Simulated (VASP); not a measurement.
# SbAs in VASP: further runs

SbAs is run at these levels: PBE, PBEsol; tasks: single point.

All numbers are computed with VASP 6.6.1; they aren't measurements. Logs are shortened: lines on timing, memory, paths and dates and some standing lists are left out, and cuts for length are marked.

## 1. The cell of the first run

The cell holds a slab with vacuum, 2 atoms: a = 3.838 Å, b = 3.838 Å, c = 26.623 Å, α = 90.00°, β = 90.00°, γ = 120.00°.

## 2. Single point, PBE

File INCAR:

```
ALGO = Normal
DIPOL = 0.5 0.5 0.346
EDIFF = 1E-6
ENCUT = 400
GGA = PE
GGA_COMPAT = False
IDIPOL = 3
ISIF = 2
ISMEAR = 0
LASPH = True
LCHARG = False
LDIPOL = True
LREAL = False
LWAVE = False
NBANDS = 12
NELM = 120
NELMDL = -8
PREC = Accurate
SIGMA = 0.01
```

File KPOINTS:

```
k-points
0
Gamma
  12 12 1
```

File POSCAR:

```
SbAs
1.0
    3.8384354829      0.0000000000      0.0000000000
   -1.9192177414      3.3241826390      0.0000000000
    0.0000000000      0.0000000000     26.6225873840
As Sb
1 1
Direct
    0.3333333333      0.6666666667      0.3178561302
    0.6666666667      0.3333333333      0.3737105243
```

Potentials or basis: VASP PAW PBE potentials, release 64 (As, Sb).

Started as:

```bash
$ cat potpaw_PBE.64/As/POTCAR potpaw_PBE.64/Sb/POTCAR > POTCAR
$ mpirun -np 1 vasp_std > vasp.out
```

OUTCAR:

```text
EDIFF = 1E-6
   ENCUT = 400
   GGA = PE
   ISIF = 2
   ISMEAR = 0
   LASPH = True
   LREAL = False
   NELM = 120
   NELMDL = -8
   PREC = Accurate

 ion  position               nearest neighbor table
   1  0.333  0.667  0.318-   2 2.67   2 2.67   2 2.67
   2  0.667  0.333  0.374-   1 2.67   1 2.67   1 2.67

  LATTYP: Found a hexagonal cell.
 ALAT       =     3.8384354829
 C/A-ratio  =     6.9357912886

  Lattice vectors:

 A1 = (   3.8384354829,   0.0000000000,   0.0000000000)
 A2 = (  -1.9192177414,   3.3241826390,   0.0000000000)
 A3 = (   0.0000000000,   0.0000000000,  26.6225873840)

Analysis of symmetry for initial positions (statically):
=====================================================================
 Subroutine PRICEL returns:
 Original cell was already a primitive cell.

 Routine SETGRP: Setting up the symmetry group for a
 hexagonal supercell.

 Subroutine GETGRP returns: Found  6 space group operations
 (whereof  6 operations were pure point group operations)
 out of a pool of 24 trial point group operations.

The static configuration has the point symmetry C_3v.

Analysis of symmetry for dynamics (positions and initial velocities):
=====================================================================
 Subroutine PRICEL returns:
 Original cell was already a primitive cell.

 Routine SETGRP: Setting up the symmetry group for a
 hexagonal supercell.

 Subroutine GETGRP returns: Found  6 space group operations
 (whereof  6 operations were pure point group operations)
 out of a pool of 24 trial point group operations.

The dynamic configuration has the point symmetry C_3v.

 Subroutine INISYM returns: Found  6 space group operations
 (whereof  6 operations are pure point group operations),
 and found     1 'primitive' translations

----------------------------------------------------------------------------------------

                                     Primitive cell

  volume of cell :     339.6952

  direct lattice vectors                    reciprocal lattice vectors
     3.838435483  0.000000000  0.000000000     0.260522811  0.150412915  0.000000000
    -1.919217741  3.324182639  0.000000000     0.000000000  0.300825830  0.000000000
     0.000000000  0.000000000 26.622587384     0.000000000  0.000000000  0.037562089

  length of vectors
     3.838435483  3.838435483 26.622587384     0.300825830  0.300825830  0.037562089

  position of ions in fractional coordinates (direct lattice)
     0.333333333  0.666666667  0.317856130
     0.666666667  0.333333333  0.373710524

  ion indices of the primitive-cell ions
   primitive index   ion index
                 1           1
[... 88 lines left out ...]
  volume/ion in A,a.u.               =     169.85      1146.19
  Fermi-wavevector in a.u.,A,eV,Ry     =   0.505489  0.955236  3.476549  0.255519
  Thomas-Fermi vector in A             =   1.516037
   LORBIT       =      0    0 simple, 1 ext, 2 COOP (PROOUT), +10 PAW based schemes
   GGA     = PE    functional components
   LHFCALC =     F    Hartree Fock is set to
   AEXX    =    0.0000 exact exchange contribution
   IVDW    =     0    specifies the selected vdW correction
   LEPSILON=     F    determine dielectric tensor
   LRPA    =     F    only Hartree local field effects (RPA)
 non-spin polarized calculation
 Gauss-broadening in eV      SIGMA  =   0.01
  energy-cutoff  :      400.00
  volume of cell :      339.70
 maximum number of plane-waves:      6207
 NGX is ok and might be reduce to    28
   NGX = 13   NGY = 13   NGZ = 87

 number of electron      10.0000000 magnetization

 dipolmoment           0.000000      0.000000      0.000001 electrons x Angstroem

 number of electron       9.9999999 magnetization

 dipolmoment           0.000000      0.000000     -0.022975 electrons x Angstroem

 Free energy of the ion-electron system (eV)
  ---------------------------------------------------
  ext. energy  EPLUGINS =         0.00000000
  ---------------------------------------------------
  free energy    TOTEN  =        -8.70654407 eV

  energy without entropy =       -8.70654407  energy(sigma->0) =       -8.70654407

 E-fermi :  -3.5348     XC(G=0):  -2.0077

 val. band max:       -3.5989004369   @ k =   0.0000   0.0000   0.0000
 cond. band min:      -2.0515809283   @ k =   0.3333   0.0000   0.0000
 fundamental gap:      1.5473195086
 Fermi energy:        -3.5347579476

 k-point     1 :       0.0000    0.0000    0.0000
  band No.  band energies     occupation
      1     -16.0301      2.00000
      2     -10.1659      2.00000
      3      -4.0387      2.00000
      4      -3.5989      2.00000
      5      -3.5989      2.00000
      6      -1.7990      0.00000
      7      -0.1873      0.00000
      8      -0.1873      0.00000
      9       1.0190      0.00000
     10       1.4474      0.00000
     11       1.7694      0.00000
     12       2.1344      0.00000
[... 256 lines left out ...]
 k-point    19 :       0.3333    0.3333    0.0000
  band No.  band energies     occupation
      1     -13.4555      2.00000
      2     -12.0355      2.00000
      3      -7.5217      2.00000
      4      -5.5489      2.00000
      5      -5.1685      2.00000
      6      -1.7431      0.00000
      7       0.3173      0.00000
      8       1.0046      0.00000
      9       3.8604      0.00000
     10       4.3814      0.00000
     11       4.6816      0.00000
     12       4.9264      0.00000

------------------------ aborting loop because EDIFF is reached ----------------------------------------

 vacuum level on the upper side and lower side of the slab       (xc-potential included)        -0.166         0.153

  FORCE on cell =-STRESS in cart. coord.  units (eV):
  Direction    XX          YY          ZZ          XY          YZ          ZX
  --------------------------------------------------------------------------------------
  -------------------------------------------------------------------------------------
  Total        0.5463015      0.5463015      0.6210207      0.0000000     -0.0000000     -0.0000000
  in kB        2.5766392      2.5766392      2.9290532      0.0000000     -0.0000000     -0.0000000
  external PRESSURE =       2.6941106 kB  Pullay stress =       0.0000000 kB

 VOLUME and BASIS-vectors are now :
 -----------------------------------------------------------------------------
  energy-cutoff  :      400.00
  volume of cell :      339.70
      direct lattice vectors                 reciprocal lattice vectors
     3.838435483  0.000000000  0.000000000     0.260522811  0.150412915  0.000000000
    -1.919217741  3.324182639  0.000000000     0.000000000  0.300825830  0.000000000
     0.000000000  0.000000000 26.622587384     0.000000000  0.000000000  0.037562089

 POSITION                                       TOTAL-FORCE (eV/Angst)
 -----------------------------------------------------------------------------------
     -0.00000      2.21612      8.46215        -0.000000      0.000000     -0.421402
      1.91922      1.10806      9.94914         0.000000     -0.000000      0.421402
 -----------------------------------------------------------------------------------
    total drift:                                0.000000     -0.000000      0.000328

  FREE ENERGIE OF THE ION-ELECTRON SYSTEM (eV)
  ---------------------------------------------------
  free  energy   TOTEN  =        -8.7065440678 eV

  energy  without entropy=       -8.7065440678  energy(sigma->0) =       -8.70654407

 vacuum level on the upper side and lower side of the slab         1.476         1.802
```

stdout:

```text
POSCAR found type information on POSCAR AsSb
 POSCAR found :  2 types and       2 ions
 scaLAPACK will be used
 LDA part: xc-table for (Slater+PW92), standard interpolation
 POSCAR, INCAR and KPOINTS ok, starting setup
 FFT: planning ... GRIDC
 FFT: planning ... GRID_SOFT
 FFT: planning ... GRID
 WAVECAR not read
 entering main loop
```

It took 93 s on 1 thread of Intel Xeon (Emerald Rapids), shared host; peak memory 0.39 GiB.

What came out:

* Free energy: -8.7065 eV
* Largest force: 0.421 eV/Å
* Band gap on the k mesh: 1.55 eV (least direct gap 1.80 eV)

Forces on the atoms (eV/Å):
```
As   0.000  0.000 -0.421
Sb   0.000  0.000  0.421
```

Caveat: spin-orbit coupling is left out, which moves the levels of the heavy elements.

## 3. Single point, PBEsol

File INCAR:

```
SYSTEM = SbAs
  ALGO = Normal
  DIPOL = 0.5 0.5 0.346
  EDIFF = 1E-6
  ENCUT = 400
  GGA = PS
  GGA_COMPAT = .False.
  IDIPOL = 3
  ISIF = 2
  ISMEAR = 0
  LASPH = .True.
  LCHARG = .False.
  LDIPOL = .True.
  LREAL = .False.
  LWAVE = .False.
  NBANDS = 12
  NELM = 120
  NELMDL = -8
  PREC = Accurate
  SIGMA = 0.01
```

File KPOINTS:

```
k-points
0
Gamma
  6 6 1
  0 0 0
```

POSCAR is that of step 2.

Potentials or basis: VASP PAW PBE potentials, release 64 (As, Sb).

Started as:

```bash
$ cat potpaw_PBE.64/As/POTCAR potpaw_PBE.64/Sb/POTCAR > POTCAR
$ mpirun -np 1 vasp_std > vasp.out
```

OUTCAR:

```text
SYSTEM = SbAs
   EDIFF = 1E-6
   ENCUT = 400
   GGA = PS
   ISIF = 2
   ISMEAR = 0
   LASPH = .True.
   LREAL = .False.
   NELM = 120
   NELMDL = -8
   PREC = Accurate

 ion  position               nearest neighbor table
   1  0.333  0.667  0.318-   2 2.67   2 2.67   2 2.67
   2  0.667  0.333  0.374-   1 2.67   1 2.67   1 2.67

  LATTYP: Found a hexagonal cell.
 ALAT       =     3.8384354829
 C/A-ratio  =     6.9357912886

  Lattice vectors:

 A1 = (   3.8384354829,   0.0000000000,   0.0000000000)
 A2 = (  -1.9192177414,   3.3241826390,   0.0000000000)
 A3 = (   0.0000000000,   0.0000000000,  26.6225873840)

Analysis of symmetry for initial positions (statically):
=====================================================================
 Subroutine PRICEL returns:
 Original cell was already a primitive cell.

 Routine SETGRP: Setting up the symmetry group for a
 hexagonal supercell.

 Subroutine GETGRP returns: Found  6 space group operations
 (whereof  6 operations were pure point group operations)
 out of a pool of 24 trial point group operations.

The static configuration has the point symmetry C_3v.

Analysis of symmetry for dynamics (positions and initial velocities):
=====================================================================
 Subroutine PRICEL returns:
 Original cell was already a primitive cell.

 Routine SETGRP: Setting up the symmetry group for a
 hexagonal supercell.

 Subroutine GETGRP returns: Found  6 space group operations
 (whereof  6 operations were pure point group operations)
 out of a pool of 24 trial point group operations.

The dynamic configuration has the point symmetry C_3v.

 Subroutine INISYM returns: Found  6 space group operations
 (whereof  6 operations are pure point group operations),
 and found     1 'primitive' translations

----------------------------------------------------------------------------------------

                                     Primitive cell

  volume of cell :     339.6952

  direct lattice vectors                    reciprocal lattice vectors
     3.838435483  0.000000000  0.000000000     0.260522811  0.150412915  0.000000000
    -1.919217741  3.324182639  0.000000000     0.000000000  0.300825830  0.000000000
     0.000000000  0.000000000 26.622587384     0.000000000  0.000000000  0.037562089

  length of vectors
     3.838435483  3.838435483 26.622587384     0.300825830  0.300825830  0.037562089

  position of ions in fractional coordinates (direct lattice)
     0.333333333  0.666666667  0.317856130
     0.666666667  0.333333333  0.373710524

  ion indices of the primitive-cell ions
   primitive index   ion index
                 1           1
                 2           2

----------------------------------------------------------------------------------------

 KPOINTS: k-points

Automatic generation of k-mesh.
 Grid dimensions read from file:
 generate k-points for:    6    6    1

 Generating k-lattice:

  Cartesian coordinates                     Fractional coordinates (reciprocal lattice)
[... 28 lines left out ...]
   dimension x,y,z NGXF=    56 NGYF=   56 NGZF=  360
   ions per type =               1   1
   NGX,Y,Z   is equivalent  to a cutoff of  12.13, 12.13, 11.24 a.u.
   NGXF,Y,Z  is equivalent  to a cutoff of  24.25, 24.25, 22.48 a.u.
 SYSTEM =  SbAs
   PREC   = accura    normal or accurate (medium, high low for compatibility)
   ISTART =      0    job   : 0-new  1-cont  2-samecut
   ICHARG =      2    charge: 1-file 2-atom 10-const
   ISPIN  =      1    spin polarized calculation?
   LNONCOLLINEAR =      F non collinear calculations
   LSORBIT =      F    spin-orbit coupling
   LASPH  =      T    aspherical Exc in radial PAW
   ENCUT  =  400.0 eV  29.40 Ry    5.42 a.u.   6.26  6.26 43.41*2*pi/ulx,y,z
   NELM   =    120;   NELMIN=  2; NELMDL= -8     # of ELM steps
   EDIFF  = 0.1E-05   stopping-criterion for ELM
   LREAL  =      F    real-space projection
   EDIFFG = 0.1E-04   stopping-criterion for IOM
   NSW    =      0    number of steps for IOM
   IBRION =     -1    ionic relax: 0-MD 1-quasi-New 2-CG
   NFREE  =      0    steps in history (QN), initial steepest desc. (CG)
   ISIF   =      2    stress and relaxation
   ISYM   =      2    0-nonsym 1-usesym 2-fastsym
   POTIM  = 0.5000    time-step for ionic-motion
   TEBEG  =    0.0;   TEEND  =   0.0 temperature during run
   PSTRESS=    0.0 pullay stress
   NELECT =      10.0000    total number of electrons
   NUPDOWN=      -1.0000    fix difference up-down
   EMIN   =  10.00;   EMAX   =-10.00  energy-range for DOS
   EFERMI =   0.00;   METHOD = LEGACY
   ISMEAR =     0;   SIGMA  =   0.01  broadening in eV -4-tet -1-fermi 0-gaus
   EFERMI_NEDOS =   21; number of points for ismear=-14 and -15
   IALGO  =     38    algorithm
   IMIX   =      4    mixing-type and parameters
     AMIX     =   0.40;   BMIX     =  1.00
     AMIX_MAG =   1.60;   BMIX_MAG =  1.00
  volume/ion in A,a.u.               =     169.85      1146.19
  Fermi-wavevector in a.u.,A,eV,Ry     =   0.505489  0.955236  3.476549  0.255519
  Thomas-Fermi vector in A             =   1.516037
   LORBIT       =      0    0 simple, 1 ext, 2 COOP (PROOUT), +10 PAW based schemes
   GGA     = PS    functional components
   LHFCALC =     F    Hartree Fock is set to
   AEXX    =    0.0000 exact exchange contribution
   IVDW    =     0    specifies the selected vdW correction
   LEPSILON=     F    determine dielectric tensor
   LRPA    =     F    only Hartree local field effects (RPA)
 non-spin polarized calculation
 Gauss-broadening in eV      SIGMA  =   0.01
  energy-cutoff  :      400.00
  volume of cell :      339.70
 maximum number of plane-waves:      6207
 NGX is ok and might be reduce to    28
   NGX = 13   NGY = 13   NGZ = 87

 number of electron      10.0000000 magnetization

 dipolmoment           0.000000      0.000000      0.000001 electrons x Angstroem

 number of electron       9.9999999 magnetization

 dipolmoment           0.000000      0.000000     -0.021541 electrons x Angstroem

 Free energy of the ion-electron system (eV)
  ---------------------------------------------------
  ext. energy  EPLUGINS =         0.00000000
  ---------------------------------------------------
  free energy    TOTEN  =        -9.34167699 eV

  energy without entropy =       -9.34167699  energy(sigma->0) =       -9.34167699

 E-fermi :  -3.5408     XC(G=0):  -2.0024

 val. band max:       -3.6461881917   @ k =   0.0000   0.0000   0.0000
 cond. band min:      -2.1472224815   @ k =   0.3333   0.0000   0.0000
 fundamental gap:      1.4989657102
 Fermi energy:        -3.5408181551

 k-point     1 :       0.0000    0.0000    0.0000
  band No.  band energies     occupation
      1     -16.1045      2.00000
      2     -10.2377      2.00000
      3      -4.0893      2.00000
      4      -3.6462      2.00000
      5      -3.6462      2.00000
      6      -1.9017      0.00000
      7      -0.2548      0.00000
      8      -0.2548      0.00000
      9       1.0771      0.00000
     10       1.4828      0.00000
     11       1.7868      0.00000
     12       2.1374      0.00000
[... 76 lines left out ...]
 k-point     7 :       0.3333    0.3333    0.0000
  band No.  band energies     occupation
      1     -13.5133      2.00000
      2     -12.1163      2.00000
      3      -7.6094      2.00000
      4      -5.6124      2.00000
      5      -5.2298      2.00000
      6      -1.8385      0.00000
      7       0.2470      0.00000
      8       0.9416      0.00000
      9       3.8256      0.00000
     10       4.3211      0.00000
     11       4.6543      0.00000
     12       4.8539      0.00000

------------------------ aborting loop because EDIFF is reached ----------------------------------------

 vacuum level on the upper side and lower side of the slab       (xc-potential included)        -0.156         0.143

  FORCE on cell =-STRESS in cart. coord.  units (eV):
  Direction    XX          YY          ZZ          XY          YZ          ZX
  --------------------------------------------------------------------------------------
  -------------------------------------------------------------------------------------
  Total       -0.2398638     -0.2398638      0.2417736     -0.0000000      0.0000000      0.0000000
  in kB       -1.1313212     -1.1313212      1.1403288     -0.0000000      0.0000000      0.0000000
  external PRESSURE =      -0.3741045 kB  Pullay stress =       0.0000000 kB

 VOLUME and BASIS-vectors are now :
 -----------------------------------------------------------------------------
  energy-cutoff  :      400.00
  volume of cell :      339.70
      direct lattice vectors                 reciprocal lattice vectors
     3.838435483  0.000000000  0.000000000     0.260522811  0.150412915  0.000000000
    -1.919217741  3.324182639  0.000000000     0.000000000  0.300825830  0.000000000
     0.000000000  0.000000000 26.622587384     0.000000000  0.000000000  0.037562089

 POSITION                                       TOTAL-FORCE (eV/Angst)
 -----------------------------------------------------------------------------------
     -0.00000      2.21612      8.46215         0.000000     -0.000000     -0.166882
      1.91922      1.10806      9.94914        -0.000000      0.000000      0.166882
 -----------------------------------------------------------------------------------
    total drift:                                0.000000     -0.000000      0.000293

  FREE ENERGIE OF THE ION-ELECTRON SYSTEM (eV)
  ---------------------------------------------------
  free  energy   TOTEN  =        -9.3416769897 eV

  energy  without entropy=       -9.3416769897  energy(sigma->0) =       -9.34167699

 vacuum level on the upper side and lower side of the slab         1.475         1.781
```

OSZICAR:

```text
N       E                     dE             d eps       ncg     rms          rms(c)
DAV:   1     0.530444143881E+02    0.53044E+02   -0.22208E+03   168   0.414E+02
DAV:   2    -0.393677471621E+01   -0.56981E+02   -0.52231E+02   268   0.848E+01
DAV:   3    -0.940716807923E+01   -0.54704E+01   -0.54490E+01   236   0.323E+01
[... 17 lines left out ...]
DAV:  21    -0.934166388974E+01   -0.59292E-05   -0.30124E-07   248   0.140E-03    0.614E-04
DAV:  22    -0.934167358733E+01   -0.96976E-05   -0.31363E-07   212   0.147E-03    0.505E-04
DAV:  23    -0.934167523156E+01   -0.16442E-05   -0.29303E-08   176   0.431E-04    0.276E-04
DAV:  24    -0.934167678491E+01   -0.15534E-05   -0.36294E-08   208   0.421E-04    0.107E-04
DAV:  25    -0.934167698970E+01   -0.20479E-06   -0.20114E-09   152   0.123E-04
   1 F= -.93416770E+01 E0= -.93416770E+01  d E =-.189247E-51
```

Wall time 48 s (1 thread of Intel Xeon 8481C, shared host); peak memory 0.36 GiB.

Results:

- Free energy: -9.3417 eV
- Largest force: 0.167 eV/Å
- Band gap on the k mesh: 1.50 eV (least direct gap 1.74 eV)

Forces in eV/Å, atoms in the order of the input:
```
As   0.000  0.000 -0.167
Sb   0.000  0.000  0.167
```

Caveat: the PAW data sets were made with another functional, which shifts forces and pressure a little; spin-orbit coupling is left out, which moves the levels of the heavy elements.
